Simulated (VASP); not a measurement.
# CaB6 in VASP: further runs

CaB6 is run at these levels: PBE; tasks: single point.

Everything below comes from runs of VASP 6.6.1. Logs are shortened: lines on timing, memory, paths and dates and some standing lists are left out, and cuts for length are marked.

**1. The cell of the first run**

It takes space group R-3m (No. 166, trigonal). Conventional cell: a = 4.553 Å, b = 4.553 Å, c = 13.959 Å, α = 90.00°, β = 90.00°, γ = 120.00°. Within 3.6 Å of Ca (site symmetry -3m) lie 18 B at 2.71 to 3.14 Å. Within 2.2 Å of B (site symmetry m) lie 4 B at 1.69 to 1.70 Å.

The cell was generated, and may not be a known phase.

**2. Single point, PBE**

Input file INCAR:

```
SYSTEM = CaB6
ALGO = Normal ; EDIFF = 1E-6
ENCUT = 500 ; GGA = PE
GGA_COMPAT = .FALSE. ; ISIF = 2
ISMEAR = 0 ; LASPH = .TRUE.
LCHARG = .TRUE. ; LELF = .TRUE.
LREAL = .FALSE. ; LVHAR = .TRUE.
LWAVE = .FALSE. ; NBANDS = 23
NELM = 120 ; PREC = Accurate
SIGMA = 0.2
```

Input file KPOINTS:

```
k-points
0
G
  4 4 4
  0 0 0
```

Input file POSCAR:

```
CaB6
1.0
    2.2764493802      1.3143086625      4.6529997533
   -2.2764493802      1.3143086625      4.6529997533
    0.0000000000     -2.6286173249      4.6529997533
Ca B
1 6
Direct
    0.0000000000      0.0000000000      0.0000000000
    1.0685384794      0.6946961517      0.6946825587
    0.6946825587      1.0685384794      0.6946961517
    0.6946961517      0.6946825587      1.0685384794
    0.3053174413      0.3053038483     -0.0685384794
    0.3053038483     -0.0685384794      0.3053174413
   -0.0685384794      0.3053174413      0.3053038483
```

Potentials or basis: VASP PAW PBE potentials, release 64 (Ca_sv, B).

Started as:

```console
cat potpaw_PBE.64/Ca_sv/POTCAR potpaw_PBE.64/B/POTCAR > POTCAR
mpirun -np 1 vasp_std > vasp.out
```

OUTCAR:

```text
SYSTEM = CaB6
   EDIFF = 1E-6
   ENCUT = 500
   GGA = PE
   ISIF = 2
   ISMEAR = 0
   LASPH = .TRUE.
   LREAL = .FALSE.
   NELM = 120
   PREC = Accurate

 ion  position               nearest neighbor table
   1  0.000  0.000  0.000-
   2  0.069  0.695  0.695-   6 1.69   5 1.69   3 1.70   4 1.70
   3  0.695  0.069  0.695-   5 1.69   7 1.69   2 1.70   4 1.70
   4  0.695  0.695  0.069-   7 1.69   6 1.69   3 1.70   2 1.70
   5  0.305  0.305  0.931-   3 1.69   2 1.69   7 1.70   6 1.70
   6  0.305  0.931  0.305-   2 1.69   4 1.69   7 1.70   5 1.70
   7  0.931  0.305  0.305-   4 1.69   3 1.69   6 1.70   5 1.70

  LATTYP: Found a trigonal (rhomboedric) cell.
 ALAT       =     5.3441590307
 COS(alpha) =     0.6370997693

  Lattice vectors:

 A1 = (   2.2764493802,   1.3143086625,   4.6529997533)
 A2 = (  -2.2764493802,   1.3143086625,   4.6529997533)
 A3 = (   0.0000000000,  -2.6286173249,   4.6529997533)

Analysis of symmetry for initial positions (statically):
=====================================================================
 Subroutine PRICEL returns:
 Original cell was already a primitive cell.

 Routine SETGRP: Setting up the symmetry group for a
 trigonal (rhombohedral) supercell.

 Subroutine GETGRP returns: Found  6 space group operations
 (whereof  6 operations were pure point group operations)
 out of a pool of 12 trial point group operations.

The static configuration has the point symmetry D_3 .

Analysis of symmetry for dynamics (positions and initial velocities):
=====================================================================
 Subroutine PRICEL returns:
 Original cell was already a primitive cell.

 Routine SETGRP: Setting up the symmetry group for a
 trigonal (rhombohedral) supercell.

 Subroutine GETGRP returns: Found  6 space group operations
 (whereof  6 operations were pure point group operations)
 out of a pool of 12 trial point group operations.

The dynamic configuration has the point symmetry D_3 .

 Subroutine INISYM returns: Found  6 space group operations
 (whereof  6 operations are pure point group operations),
 and found     1 'primitive' translations

----------------------------------------------------------------------------------------

                                     Primitive cell

  volume of cell :      83.5295

  direct lattice vectors                    reciprocal lattice vectors
     2.276449380  1.314308663  4.652999753     0.219640289  0.126809380  0.071638373
    -2.276449380  1.314308663  4.652999753    -0.219640289  0.126809380  0.071638373
     0.000000000 -2.628617325  4.652999753     0.000000000 -0.253618760  0.071638373

  length of vectors
     5.344159031  5.344159031  5.344159031     0.263542277  0.263542277  0.263542277

  position of ions in fractional coordinates (direct lattice)
     0.000000000  0.000000000  0.000000000
     0.068538479  0.694696152  0.694682559
     0.694682559  0.068538479  0.694696152
     0.694696152  0.694682559  0.068538479
     0.305317441  0.305303848  0.931461521
     0.305303848  0.931461521  0.305317441
     0.931461521  0.305317441  0.305303848

  ion indices of the primitive-cell ions
   primitive index   ion index
                 1           1
                 2           2
                 3           3
                 4           4
                 5           5
                 6           6
                 7           7

----------------------------------------------------------------------------------------

 KPOINTS: k-points

Automatic generation of k-mesh.
 Grid dimensions read from file:
 generate k-points for:    4    4    4

 Generating k-lattice:

  Cartesian coordinates                     Fractional coordinates (reciprocal lattice)
     0.054910072  0.031702345  0.017909593     0.250000000  0.000000000  0.000000000
    -0.054910072  0.031702345  0.017909593     0.000000000  0.250000000  0.000000000
     0.000000000 -0.063404690  0.017909593     0.000000000  0.000000000  0.250000000

  Length of vectors
     0.065885569  0.065885569  0.065885569

  Shift w.r.t. Gamma in fractional coordinates (k-lattice)
     0.000000000  0.000000000  0.000000000

 Subroutine IBZKPT returns following result:
 ===========================================

 Found     13 irreducible k-points:

 Following reciprocal coordinates:
            Coordinates               Weight
  0.000000  0.000000  0.000000      1.000000
  0.250000 -0.000000  0.000000      6.000000
  0.500000 -0.000000  0.000000      3.000000
  0.250000  0.250000  0.000000      6.000000
  0.500000  0.250000  0.000000     12.000000
 -0.250000  0.250000  0.000000      6.000000
  0.500000  0.500000  0.000000      3.000000
  0.250000  0.250000  0.250000      2.000000
  0.500000  0.250000  0.250000      6.000000
 -0.250000  0.250000  0.250000      6.000000
  0.500000  0.500000  0.250000      6.000000
 -0.250000  0.500000  0.250000      6.000000
  0.500000  0.500000  0.500000      1.000000
   k-points           NKPTS =     13   k-points in BZ     NKDIM =     13   number of bands    NBANDS=     23
   number of dos      NEDOS =    301   number of ions     NIONS =      7
   total plane-waves  NPLWV =  64000
   dimension x,y,z NGX =    40 NGY =   40 NGZ =   40
   dimension x,y,z NGXF=    80 NGYF=   80 NGZF=   80
   ions per type =               1   6
   NGX,Y,Z   is equivalent  to a cutoff of  12.44, 12.44, 12.44 a.u.
   NGXF,Y,Z  is equivalent  to a cutoff of  24.89, 24.89, 24.89 a.u.
 SYSTEM =  CaB6
   PREC   = accura    normal or accurate (medium, high low for compatibility)
   ISTART =      0    job   : 0-new  1-cont  2-samecut
   ICHARG =      2    charge: 1-file 2-atom 10-const
   ISPIN  =      1    spin polarized calculation?
   LNONCOLLINEAR =      F non collinear calculations
   LSORBIT =      F    spin-orbit coupling
   LASPH  =      T    aspherical Exc in radial PAW
   ENCUT  =  500.0 eV  36.75 Ry    6.06 a.u.   9.74  9.74  9.74*2*pi/ulx,y,z
   NELM   =    120;   NELMIN=  2; NELMDL= -5     # of ELM steps
   EDIFF  = 0.1E-05   stopping-criterion for ELM
   LREAL  =      F    real-space projection
   EDIFFG = 0.1E-04   stopping-criterion for IOM
   NSW    =      0    number of steps for IOM
   IBRION =     -1    ionic relax: 0-MD 1-quasi-New 2-CG
   NFREE  =      0    steps in history (QN), initial steepest desc. (CG)
   ISIF   =      2    stress and relaxation
   ISYM   =      2    0-nonsym 1-usesym 2-fastsym
   POTIM  = 0.5000    time-step for ionic-motion
   TEBEG  =    0.0;   TEEND  =   0.0 temperature during run
   PSTRESS=    0.0 pullay stress
   NELECT =      28.0000    total number of electrons
   NUPDOWN=      -1.0000    fix difference up-down
   EMIN   =  10.00;   EMAX   =-10.00  energy-range for DOS
   EFERMI =   0.00;   METHOD = LEGACY
   ISMEAR =     0;   SIGMA  =   0.20  broadening in eV -4-tet -1-fermi 0-gaus
   EFERMI_NEDOS =   21; number of points for ismear=-14 and -15
   IALGO  =     38    algorithm
   IMIX   =      4    mixing-type and parameters
     AMIX     =   0.40;   BMIX     =  1.00
     AMIX_MAG =   1.60;   BMIX_MAG =  1.00
  volume/ion in A,a.u.               =      11.93        80.53
  Fermi-wavevector in a.u.,A,eV,Ry     =   1.137228  2.149050 17.596252  1.293288
  Thomas-Fermi vector in A             =   2.273933
   LORBIT       =      0    0 simple, 1 ext, 2 COOP (PROOUT), +10 PAW based schemes
   GGA     = PE    functional components
   LHFCALC =     F    Hartree Fock is set to
   AEXX    =    0.0000 exact exchange contribution
   IVDW    =     0    specifies the selected vdW correction
   LEPSILON=     F    determine dielectric tensor
   LRPA    =     F    only Hartree local field effects (RPA)
 non-spin polarized calculation
 Gauss-broadening in eV      SIGMA  =   0.20
  energy-cutoff  :      500.00
  volume of cell :       83.53
 maximum number of plane-waves:      2147
 NGX is ok and might be reduce to    40

 number of electron      28.0000001 magnetization

 Free energy of the ion-electron system (eV)
  ---------------------------------------------------
  ext. energy  EPLUGINS =         0.00000000
  ---------------------------------------------------
  free energy    TOTEN  =       -39.74712786 eV

  energy without entropy =      -39.67575676  energy(sigma->0) =      -39.71144231

 E-fermi :   4.1539     XC(G=0):  -9.8015

 val. band max:        3.9808187699   @ k =  -0.2500   0.2500   0.2500
 cond. band min:       4.1708732036   @ k =   0.5000   0.2500   0.2500
 fundamental gap:      0.1900544338
 Fermi energy:         4.1539222500

 k-point     1 :       0.0000    0.0000    0.0000
  band No.  band energies     occupation
      1     -36.8393      2.00000
      2     -17.9134      2.00000
      3     -17.8963      2.00000
      4     -17.8963      2.00000
      5     -10.2960      2.00000
      6      -4.4501      2.00000
[... 15 lines left out ...]
     22      10.0545      0.00000
     23      10.0545      0.00000

 k-point     2 :       0.2500   -0.0000    0.0000
  band No.  band energies     occupation
      1     -36.8387      2.00000
      2     -17.9178      2.00000
      3     -17.9088      2.00000
      4     -17.8991      2.00000
      5      -9.8858      2.00000
      6      -6.5780      2.00000
[... 15 lines left out ...]
     22       9.8431      0.00000
     23       9.8927      0.00000

 k-point     3 :       0.5000   -0.0000    0.0000
  band No.  band energies     occupation
      1     -36.8381      2.00000
      2     -17.9286      2.00000
      3     -17.9147      2.00000
      4     -17.9020      2.00000
      5      -9.0948      2.00000
      6      -7.9903      2.00000
[... 15 lines left out ...]
     22       8.9559      0.00000
     23       9.4424      0.00000
[... 209 lines left out ...]
 k-point    12 :      -0.2500    0.5000    0.2500
  band No.  band energies     occupation
      1     -36.8380      2.00000
      2     -17.9328      2.00000
      3     -17.9178      2.00000
      4     -17.9093      2.00000
      5      -8.9544      2.00000
      6      -7.8346      2.00000
[... 15 lines left out ...]
     22       8.7368      0.00000
     23       9.4552      0.00000

 k-point    13 :       0.5000    0.5000    0.5000
  band No.  band energies     occupation
      1     -36.8390      2.00000
      2     -17.9545      2.00000
      3     -17.8989      2.00000
      4     -17.8989      2.00000
      5      -9.9852      2.00000
      6      -4.6016      2.00000
[... 15 lines left out ...]
     22      10.0042      0.00000
     23      10.0042      0.00000

------------------------ aborting loop because EDIFF is reached ----------------------------------------

  FORCE on cell =-STRESS in cart. coord.  units (eV):
  Direction    XX          YY          ZZ          XY          YZ          ZX
  --------------------------------------------------------------------------------------
  -------------------------------------------------------------------------------------
  Total        0.0653741      0.0653741      0.2428001      0.0000000      0.0000000      0.0000000
  in kB        1.2539397      1.2539397      4.6571456      0.0000000      0.0000000      0.0000000
  external PRESSURE =       2.3883417 kB  Pullay stress =       0.0000000 kB

 VOLUME and BASIS-vectors are now :
 -----------------------------------------------------------------------------
  energy-cutoff  :      500.00
  volume of cell :       83.53
      direct lattice vectors                 reciprocal lattice vectors
     2.276449380  1.314308663  4.652999753     0.219640289  0.126809380  0.071638373
    -2.276449380  1.314308663  4.652999753    -0.219640289  0.126809380  0.071638373
     0.000000000 -2.628617325  4.652999753     0.000000000 -0.253618760  0.071638373

 POSITION                                       TOTAL-FORCE (eV/Angst)
 -----------------------------------------------------------------------------------
      0.00000      0.00000      0.00000         0.000000      0.000000      0.000000
     -1.42542     -0.82293      6.78369         0.003922      0.001504     -0.006648
      1.42539     -0.82298      6.78369        -0.003263      0.002645     -0.006648
      0.00003      1.64591      6.78369        -0.000659     -0.004149     -0.006648
      0.00003     -1.64591      7.17531        -0.000659      0.004149      0.006648
     -1.42542      0.82293      7.17531         0.003922     -0.001504      0.006648
      1.42539      0.82298      7.17531        -0.003263     -0.002645      0.006648
 -----------------------------------------------------------------------------------
    total drift:                               -0.000000      0.000000      0.000000

  FREE ENERGIE OF THE ION-ELECTRON SYSTEM (eV)
  ---------------------------------------------------
  free  energy   TOTEN  =       -39.7471278623 eV

  energy  without entropy=      -39.6757567560  energy(sigma->0) =      -39.71144231
```

It took 46 s on 1 thread of Intel Xeon 8259CL, shared host; peak memory 0.24 GiB.

What came out:

```yaml
Free_energy: -39.7471 eV
Pressure: 0.2 GPa
Largest_force: 0.008 eV/Å
Band_gap_on_the_k_mesh: zero (bands 14 and 15 overlap by 1.32 eV)
```

Forces on the atoms (eV/Å):
```
Ca   0.000  0.000  0.000
B    0.004  0.002 -0.007
B   -0.003  0.003 -0.007
B   -0.001 -0.004 -0.007
B   -0.001  0.004  0.007
B    0.004 -0.002  0.007
B   -0.003 -0.003  0.007
```

Caveat: the k points lie up to 0.41 Å⁻¹ apart, too coarse for converged energies and pressures of a metal.

**3. Single point, PBE**

This run uses another cell than the first one, of 14.33 Å³/atom.

Input file INCAR:

```
ALGO     = Normal         # electronic algorithm
EDIFF    = 1E-6           # SCF threshold, eV
ENCUT    = 500            # plane-wave cutoff, eV
GGA      = PE             # functional
GGA_COMPAT= F            
ISIF     = 2              # what is computed and relaxed
ISMEAR   = 0              # smearing method
LASPH    = T              # aspherical terms in the spheres
LCHARG   = F              # write CHGCAR
LREAL    = F              # projectors in reciprocal space
LWAVE    = F              # write WAVECAR
NBANDS   = 23             # bands
NELM     = 120            # most SCF steps
PREC     = Accurate       # precision mode
SIGMA    = 0.2            # smearing width, eV
```

Input file KPOINTS:

```
k-points
0
Gamma
  4 4 4
```

Input file POSCAR:

```
CaB6
1.0
    2.5270609743      1.4589993315      4.5360002081
   -2.5270609743      1.4589993315      4.5360002081
    0.0000000000     -2.9179986698      4.5360002059
Ca B
1 6
Direct
    0.9734950909      0.9734950909      0.9734950909
    0.1405447676      0.8064859811      0.4735138508
    0.4735138508      0.1405447676      0.8064859811
    0.8064859811      0.4735138508      0.1405447676
    0.4735138508      0.8064859811      0.1405447676
    0.8064859811      0.1405447676      0.4735138508
    0.1405447676      0.4735138508      0.8064859811
```

Potentials or basis: VASP PAW PBE potentials, release 64 (Ca_sv, B).

Started as:

```console
cat potpaw_PBE.64/Ca_sv/POTCAR potpaw_PBE.64/B/POTCAR > POTCAR
mpirun -np 1 vasp_std > vasp.out
```

Wall time 36 s (1 thread of Intel Xeon 8259CL, shared host); peak memory 0.24 GiB.

The run converged. Its results:

| Quantity | Value |
| --- | --- |
| Free energy | -38.8881 eV |
| Pressure | 0.0 GPa |
| Band gap on the k mesh | zero (bands 14 and 15 overlap by 2.26 eV) |

Forces in eV/Å, atoms in the order of the input:
```
Ca   0.000  0.000  0.002
B    0.003  0.000  0.000
B   -0.002  0.002  0.000
B   -0.001 -0.003  0.000
B    0.001 -0.003  0.000
B   -0.003  0.000  0.000
B    0.002  0.002  0.000
```

Stress tensor (GPa, compression positive):
```
-0.08  0.00  0.00
 0.00 -0.08  0.00
 0.00  0.00  0.09
```

Levels at points of the mesh, in eV from the Fermi level:
```tsv
k point	band 9	band 10	band 11	band 12	band 13	band 14	band 15	band 16	band 17	band 18
(0.00, 0.00, 0.00)	-5.32	-4.25	-4.15	-2.66	1.13	1.13	1.86	1.86	2.05	2.21
(0.50, 0.00, 0.00)	-2.02	-1.94	-1.86	-1.38	-0.97	-0.93	-0.80	0.34	1.70	4.17
(0.50, 0.50, 0.00)	-2.27	-2.05	-1.86	-1.82	-1.06	-0.93	-0.79	0.22	3.96	4.01
(0.50, 0.50, 0.50)	-5.46	-4.62	-4.10	-3.93	1.07	1.07	1.76	1.76	2.70	2.70
```

Caveat: the k points lie up to 0.38 Å⁻¹ apart, too coarse for converged energies and pressures of a metal.

The gap in the log of VASP goes by the Fermi energy; the results here count the filled bands.